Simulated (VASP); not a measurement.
# CoPtO2 (R-3m) in VASP: single point with PBE

Aim: the single point of CoPtO2 with PBE.

Everything below comes from runs of VASP 6.6.1. Logs are shortened: lines on timing, memory, paths and dates and some standing lists are left out, and cuts for length are marked.

## Step 1: The cell of the first run

Symmetry: R-3m, No. 166, trigonal system. The conventional cell has a = 2.940 Å, b = 2.940 Å, c = 18.420 Å, α = 90.00°, β = 90.00°, γ = 120.00°. Co (site symmetry -3m) has 6 O at 1.97 Å within 2.6 Å. Within 2.7 Å of Pt (site symmetry -3m) lie 2 O at 2.07 Å. Within 2.7 Å of O (site symmetry 3m) lie 3 Co at 1.97 Å and 1 Pt at 2.07 Å and 3 O at 2.62 Å.

## Step 2: Single point, PBE (strain +0.030 along x and y, +0.030 along z)

File INCAR:

```
  PREC = Accurate
  ENCUT = 520
  EDIFF = 1E-7
  ISMEAR = 0
  SIGMA = 0.15
  LREAL = F
  LASPH = T
  NELM = 100
  ALGO = Normal
  ISIF = 2
  LWAVE = F
  LCHARG = T
  GGA = PE
  LELF = T
  LVHAR = T
  NBANDS = 24
```

File KPOINTS:

```
Automatic mesh
0
Gamma
  18 18 18
```

File POSCAR:

```
CoPtO2
1.0
    1.4702168280      0.8488300814      6.1399172004
   -1.4702168280      0.8488300814      6.1399172004
    0.0000000000     -1.6976601628      6.1399172004
Co Pt O
1 1 2
Direct
    0.5000000000      0.5000000000      0.5000000000
    0.0000000000      0.0000000000      0.0000000000
    0.8876528272      0.8876528272      0.8876528272
    0.1123471728      0.1123471728      0.1123471728
```

Potentials or basis: VASP PAW PBE potentials, release 64 (Co, Pt, O).

Run with:

```bash
cat potpaw_PBE.64/Co/POTCAR potpaw_PBE.64/Pt/POTCAR potpaw_PBE.64/O/POTCAR > POTCAR
mpirun -np 1 vasp_std > vasp.out
```

OUTCAR:

```text
PREC = Accurate
   ENCUT = 520
   EDIFF = 1E-7
   ISMEAR = 0
   LREAL = F
   LASPH = T
   NELM = 100
   ISIF = 2
   GGA = PE

 ion  position               nearest neighbor table
   1  0.500  0.500  0.500-   4 1.97   3 1.97   4 1.97   4 1.97   3 1.97   3 1.97
   2  0.000  0.000  0.000-   3 2.07   4 2.07
   3  0.888  0.888  0.888-   1 1.97   1 1.97   1 1.97   2 2.07
   4  0.112  0.112  0.112-   1 1.97   1 1.97   1 1.97   2 2.07

  LATTYP: Found a trigonal (rhomboedric) cell.
 ALAT       =     6.3702930275
 COS(alpha) =     0.8934695027

  Lattice vectors:

 A1 = (   1.4702168280,   0.8488300814,   6.1399172004)
 A2 = (  -1.4702168280,   0.8488300814,   6.1399172004)
 A3 = (   0.0000000000,  -1.6976601628,   6.1399172004)

Analysis of symmetry for initial positions (statically):
=====================================================================
 Subroutine PRICEL returns:
 Original cell was already a primitive cell.

 Routine SETGRP: Setting up the symmetry group for a
 trigonal (rhombohedral) supercell.

 Subroutine GETGRP returns: Found 12 space group operations
 (whereof 12 operations were pure point group operations)
 out of a pool of 12 trial point group operations.

The static configuration has the point symmetry D_3d.

Analysis of symmetry for dynamics (positions and initial velocities):
=====================================================================
 Subroutine PRICEL returns:
 Original cell was already a primitive cell.

 Routine SETGRP: Setting up the symmetry group for a
 trigonal (rhombohedral) supercell.

 Subroutine GETGRP returns: Found 12 space group operations
 (whereof 12 operations were pure point group operations)
 out of a pool of 12 trial point group operations.

The dynamic configuration has the point symmetry D_3d.

 Subroutine INISYM returns: Found 12 space group operations
 (whereof 12 operations are pure point group operations),
 and found     1 'primitive' translations

----------------------------------------------------------------------------------------

                                     Primitive cell

  volume of cell :      45.9744

  direct lattice vectors                    reciprocal lattice vectors
     1.470216828  0.848830081  6.139917200     0.340085891  0.196348681  0.054289549
    -1.470216828  0.848830081  6.139917200    -0.340085891  0.196348681  0.054289549
     0.000000000 -1.697660163  6.139917200     0.000000000 -0.392697362  0.054289549

  length of vectors
     6.370293027  6.370293027  6.370293027     0.396432305  0.396432305  0.396432305

  position of ions in fractional coordinates (direct lattice)
     0.500000000  0.500000000  0.500000000
     0.000000000  0.000000000  0.000000000
     0.887652827  0.887652827  0.887652827
     0.112347173  0.112347173  0.112347173

  ion indices of the primitive-cell ions
   primitive index   ion index
                 1           1
                 2           2
                 3           3
                 4           4

----------------------------------------------------------------------------------------

 KPOINTS: Automatic mesh

Automatic generation of k-mesh.
 Grid dimensions read from file:
 generate k-points for:   18   18   18

 Generating k-lattice:

  Cartesian coordinates                     Fractional coordinates (reciprocal lattice)
     0.018893661  0.010908260  0.003016086     0.055555556  0.000000000 -0.000000000
    -0.018893661  0.010908260  0.003016086     0.000000000  0.055555556 -0.000000000
     0.000000000 -0.021816520  0.003016086    -0.000000000 -0.000000000  0.055555556

  Length of vectors
     0.022024017  0.022024017  0.022024017

  Shift w.r.t. Gamma in fractional coordinates (k-lattice)
     0.000000000  0.000000000  0.000000000

 Subroutine IBZKPT returns following result:
 ===========================================

 Found    580 irreducible k-points:

 Following reciprocal coordinates:
            Coordinates               Weight
  0.000000  0.000000  0.000000      1.000000
  0.055556  0.000000 -0.000000      6.000000
  0.111111  0.000000 -0.000000      6.000000
  0.166667  0.000000  0.000000      6.000000
  0.222222  0.000000  0.000000      6.000000
  0.277778 -0.000000  0.000000      6.000000
[... 16 lines left out ...]
 -0.277778  0.055556 -0.000000     12.000000
 -0.222222  0.055556 -0.000000     12.000000
 [... further k-points ...]
   k-points           NKPTS =    580   k-points in BZ     NKDIM =    580   number of bands    NBANDS=     24
   number of dos      NEDOS =    301   number of ions     NIONS =      4
   total plane-waves  NPLWV = 110592
   dimension x,y,z NGX =    48 NGY =   48 NGZ =   48
   dimension x,y,z NGXF=    96 NGYF=   96 NGZF=   96
   ions per type =               1   1   2
   NGX,Y,Z   is equivalent  to a cutoff of  12.53, 12.53, 12.53 a.u.
   NGXF,Y,Z  is equivalent  to a cutoff of  25.05, 25.05, 25.05 a.u.
 SYSTEM =  unknown system
   PREC   = accura    normal or accurate (medium, high low for compatibility)
   ISTART =      0    job   : 0-new  1-cont  2-samecut
   ICHARG =      2    charge: 1-file 2-atom 10-const
   ISPIN  =      1    spin polarized calculation?
   LNONCOLLINEAR =      F non collinear calculations
   LSORBIT =      F    spin-orbit coupling
   LASPH  =      T    aspherical Exc in radial PAW
   ENCUT  =  520.0 eV  38.22 Ry    6.18 a.u.  11.84 11.84 11.84*2*pi/ulx,y,z
   NELM   =    100;   NELMIN=  2; NELMDL= -5     # of ELM steps
   EDIFF  = 0.1E-06   stopping-criterion for ELM
   LREAL  =      F    real-space projection
   EDIFFG = 0.1E-05   stopping-criterion for IOM
   NSW    =      0    number of steps for IOM
   IBRION =     -1    ionic relax: 0-MD 1-quasi-New 2-CG
   NFREE  =      0    steps in history (QN), initial steepest desc. (CG)
   ISIF   =      2    stress and relaxation
   ISYM   =      2    0-nonsym 1-usesym 2-fastsym
   POTIM  = 0.5000    time-step for ionic-motion
   TEBEG  =    0.0;   TEEND  =   0.0 temperature during run
   PSTRESS=    0.0 pullay stress
   NELECT =      31.0000    total number of electrons
   NUPDOWN=      -1.0000    fix difference up-down
   EMIN   =  10.00;   EMAX   =-10.00  energy-range for DOS
   EFERMI =   0.00;   METHOD = LEGACY
   ISMEAR =     0;   SIGMA  =   0.15  broadening in eV -4-tet -1-fermi 0-gaus
   EFERMI_NEDOS =   21; number of points for ismear=-14 and -15
   IALGO  =     38    algorithm
   IMIX   =      4    mixing-type and parameters
     AMIX     =   0.40;   BMIX     =  1.00
     AMIX_MAG =   1.60;   BMIX_MAG =  1.00
  volume/ion in A,a.u.               =      11.49        77.56
  Fermi-wavevector in a.u.,A,eV,Ry     =   1.435567  2.712828 28.039596  2.060852
  Thomas-Fermi vector in A             =   2.554851
   LORBIT       =      0    0 simple, 1 ext, 2 COOP (PROOUT), +10 PAW based schemes
   GGA     = PE    functional components
   LHFCALC =     F    Hartree Fock is set to
   AEXX    =    0.0000 exact exchange contribution
   IVDW    =     0    specifies the selected vdW correction
   LEPSILON=     F    determine dielectric tensor
   LRPA    =     F    only Hartree local field effects (RPA)
 non-spin polarized calculation
 Gauss-broadening in eV      SIGMA  =   0.15
  energy-cutoff  :      520.00
  volume of cell :       45.97
 maximum number of plane-waves:      1283
   NGX = 23   NGY = 23   NGZ = 23

 number of electron      31.0000001 magnetization

 Free energy of the ion-electron system (eV)
  ---------------------------------------------------
  ext. energy  EPLUGINS =         0.00000000
  ---------------------------------------------------
  free energy    TOTEN  =       -26.23712296 eV

  energy without entropy =      -26.22474473  energy(sigma->0) =      -26.23093385

 E-fermi :   6.8789     XC(G=0): -12.0201

 val. band max:        6.8569217755   @ k =  -0.3333   0.4444   0.2778
 cond. band min:       6.8973118851   @ k =   0.4444   0.4444   0.0000
 fundamental gap:      0.0403901097
 Fermi energy:         6.8788866112

 k-point     1 :       0.0000    0.0000    0.0000
  band No.  band energies     occupation
      1     -13.5246      2.00000
      2     -11.9778      2.00000
      3      -1.5375      2.00000
      4       0.8896      2.00000
      5       1.3033      2.00000
      6       1.3033      2.00000
[... 16 lines left out ...]
     23      22.6055      0.00000
     24      23.6498      0.00000

 k-point     2 :       0.0556    0.0000   -0.0000
  band No.  band energies     occupation
      1     -13.4955      2.00000
      2     -11.9750      2.00000
      3      -1.4963      2.00000
      4       0.9664      2.00000
      5       1.2061      2.00000
      6       1.3179      2.00000
[... 16 lines left out ...]
     23      22.6372      0.00000
     24      23.2640      0.00000

 k-point     3 :       0.1111    0.0000   -0.0000
  band No.  band energies     occupation
      1     -13.4103      2.00000
      2     -11.9670      2.00000
      3      -1.3782      2.00000
      4       0.9769      2.00000
      5       1.1857      2.00000
      6       1.3601      2.00000
[... 16 lines left out ...]
     23      22.3839      0.00000
     24      22.5657      0.00000

 k-point     4 :       0.1667    0.0000    0.0000
  band No.  band energies     occupation
      1     -13.2754      2.00000
      2     -11.9562      2.00000
      3      -1.1989      2.00000
      4       0.7159      2.00000
      5       1.4254      2.00000
      6       1.4791      2.00000
[... 16 lines left out ...]
     23      21.4538      0.00000
     24      21.7798      0.00000

 k-point     5 :       0.2222    0.0000    0.0000
  band No.  band energies     occupation
      1     -13.1018      2.00000
      2     -11.9463      2.00000
      3      -0.9817      2.00000
      4       0.4747      2.00000
      5       1.5074      2.00000
      6       1.6308      2.00000
[... 16 lines left out ...]
     23      20.4599      0.00000
     24      20.6570      0.00000

 k-point     6 :       0.2778   -0.0000    0.0000
  band No.  band energies     occupation
      1     -12.9044      2.00000
      2     -11.9420      2.00000
      3      -0.7561      2.00000
      4       0.2712      2.00000
      5       1.4030      2.00000
      6       1.5981      2.00000
[... 16 lines left out ...]
     23      20.0006      0.00000
     24      20.8300      0.00000
[... 379 lines left out ...]
 k-point    21 :      -0.3889    0.0556   -0.0000
  band No.  band energies     occupation
      1     -12.4346      2.00000
      2     -11.9743      2.00000
      3      -0.3921      2.00000
      4      -0.1436      2.00000
      5       0.9809      2.00000
      6       1.7602      2.00000
[... 16 lines left out ...]
     23      19.4650      0.00000
     24      20.3964      0.00000

 k-point    22 :      -0.3333    0.0556    0.0000
  band No.  band energies     occupation
      1     -12.6027      2.00000
      2     -11.9444      2.00000
      3      -0.4980      2.00000
      4       0.0155      2.00000
      5       1.0179      2.00000
      6       1.6946      2.00000
[... 16 lines left out ...]
     23      19.4619      0.00000
     24      20.8304      0.00000

 k-point    23 :      -0.2778    0.0556   -0.0000
  band No.  band energies     occupation
      1     -12.7966      2.00000
      2     -11.9319      2.00000
      3      -0.6680      2.00000
      4       0.1863      2.00000
      5       1.2286      2.00000
      6       1.6298      2.00000
[... 16 lines left out ...]
     23      19.7116      0.00000
     24      21.2441      0.00000

 k-point    24 :      -0.2222    0.0556   -0.0000
  band No.  band energies     occupation
      1     -12.9950      2.00000
      2     -11.9331      2.00000
      3      -0.8781      2.00000
      4       0.3669      2.00000
      5       1.4549      2.00000
      6       1.6287      2.00000
[... 16 lines left out ...]
     23      20.2151      0.00000
     24      20.5957      0.00000

 [... further k-points ...]

------------------------ aborting loop because EDIFF is reached ----------------------------------------

  FORCE on cell =-STRESS in cart. coord.  units (eV):
  Direction    XX          YY          ZZ          XY          YZ          ZX
  --------------------------------------------------------------------------------------
  -------------------------------------------------------------------------------------
  Total       -4.3807031     -4.3807031     -5.9339185      0.0000000     -0.0000000      0.0000000
  in kB     -152.6646483   -152.6646483   -206.7931947      0.0000000     -0.0000000      0.0000000
  external PRESSURE =    -170.7074971 kB  Pullay stress =       0.0000000 kB

 VOLUME and BASIS-vectors are now :
 -----------------------------------------------------------------------------
  energy-cutoff  :      520.00
  volume of cell :       45.97
      direct lattice vectors                 reciprocal lattice vectors
     1.470216828  0.848830081  6.139917200     0.340085891  0.196348681  0.054289549
    -1.470216828  0.848830081  6.139917200    -0.340085891  0.196348681  0.054289549
     0.000000000 -1.697660163  6.139917200     0.000000000 -0.392697362  0.054289549

 POSITION                                       TOTAL-FORCE (eV/Angst)
 -----------------------------------------------------------------------------------
      0.00000      0.00000      9.20988         0.000000     -0.000000      0.000000
      0.00000      0.00000      0.00000         0.000000     -0.000000     -0.000000
      0.00000      0.00000     16.35034         0.000000     -0.000000     -0.105214
      0.00000      0.00000      2.06941         0.000000      0.000000      0.105214
 -----------------------------------------------------------------------------------
    total drift:                               -0.000000     -0.000000      0.000000

  FREE ENERGIE OF THE ION-ELECTRON SYSTEM (eV)
  ---------------------------------------------------
  free  energy   TOTEN  =       -26.2371229608 eV

  energy  without entropy=      -26.2247447312  energy(sigma->0) =      -26.23093385
```

Wall time 24 min (1 thread of Intel Xeon Platinum 8488C (Sapphire Rapids), shared host); peak memory 0.86 GiB.

Results:

* Free energy: -26.2371 eV
* Pressure: -17.1 GPa
* Largest force: 0.105 eV/Å
* Band gap on the k mesh: zero (an odd number of electrons rules out a gap without spin polarisation)

Forces on the atoms (eV/Å):
```
Co   0.000  0.000  0.000
Pt   0.000  0.000  0.000
O    0.000  0.000 -0.105
O    0.000  0.000  0.105
```

Stress tensor (GPa, compression positive):
```
-15.27   0.00   0.00
  0.00 -15.27   0.00
  0.00   0.00 -20.68
```

Caveat: the cell differs from its parent crystal (strain +0.030 along x and y, +0.030 along z); the cell stands under tension; spin-orbit coupling is left out, which moves the levels of the heavy elements; an odd number of electrons without spin polarisation forces a metal; a magnetic or distorted state may lie lower; the run has no spin polarisation; semilocal functionals often make such compounds metallic where correlation or magnetic order opens a gap, which also shifts bond lengths. Spin polarisation is off, so any magnetic state and its effect on volume and gap are missing.
